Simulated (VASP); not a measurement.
The system is AlIn3N2.

```
Al In N
1.0
     3.20000    0.00000    0.00000
    -1.60000    2.77128    0.00000
     0.00000    0.00000   12.10000
Al In N
1 3 2
Direct
  0.00000 0.00000 0.00000
  0.33333 0.66667 0.27000
  0.66667 0.33333 0.73000
  0.00000 0.00000 0.50000
  0.66667 0.33333 0.91500
  0.33333 0.66667 0.08500
```

- Program: VASP 6.6.1
- Task: relaxation of cell and atoms
- Functional: PBE
- Potentials or basis: VASP PAW PBE potentials, release 64 (Al, In_d, N)
- Cutoff: 600 eV
- k mesh: 4 × 4 × 1
- Occupations: gaussian, width 0.15 eV
- Spin: no spin polarisation

At the start: pressure -4.3 GPa; volume 17.88 Å³/atom.

**Question.** How do energy, volume and symmetry change on relaxing?

**Answer.** Over 10 steps the energy falls by 57.3 meV/atom and the volume is 17.45 Å³/atom (-2.4 %); space group P-3m1 (No. 164, to 0.1 Å) before and after.

Step by step:
| step | energy change (eV) | largest force (eV/Å) | pressure (GPa) | volume (Å³) |
| --- | --- | --- | --- | --- |
| 1 | 0.0000 | 1.4214 | -4.33 | 107.30 |
| 2 | -0.2649 | 0.5079 | 2.74 | 99.92 |
| 3 | -0.2713 | 0.3675 | 1.60 | 100.80 |
| 4 | -0.3075 | 0.3602 | 0.86 | 102.54 |
| 5 | -0.3103 | 0.3635 | 0.60 | 103.19 |
| 6 | -0.3217 | 0.3549 | -0.93 | 105.13 |
| 7 | -0.3235 | 0.2625 | -0.54 | 104.60 |
| 8 | -0.3320 | 0.2106 | -0.11 | 104.28 |
| 9 | -0.3377 | 0.1400 | 0.63 | 103.76 |
| 10 | -0.3436 | 0.0754 | 0.26 | 104.69 |

Final structure:
```
Al In N
1.0
     3.20723    0.00000    0.00000
    -1.60362    2.77754    0.00000
     0.00000    0.00000   11.75154
Al In N
1 3 2
Direct
  0.00000 0.00000 0.00000
  0.33333 0.66667 0.25658
  0.66667 0.33333 0.74342
  0.00000 0.00000 0.50000
  0.66667 0.33333 0.91982
  0.33333 0.66667 0.08018
```

Caveat: the k points lie up to 0.57 Å⁻¹ apart in the final cell; the relaxation stopped at a loose force limit of 0.08 eV/Å, so its end isn't a converged minimum.

Timing: the PBE cell relaxation behind this (6 atoms in its input) took 5 min of wall time on one MPI rank of Intel Xeon (Emerald Rapids). Command: `mpirun -np 1 vasp_std > vasp.out`. The host was shared with other jobs.
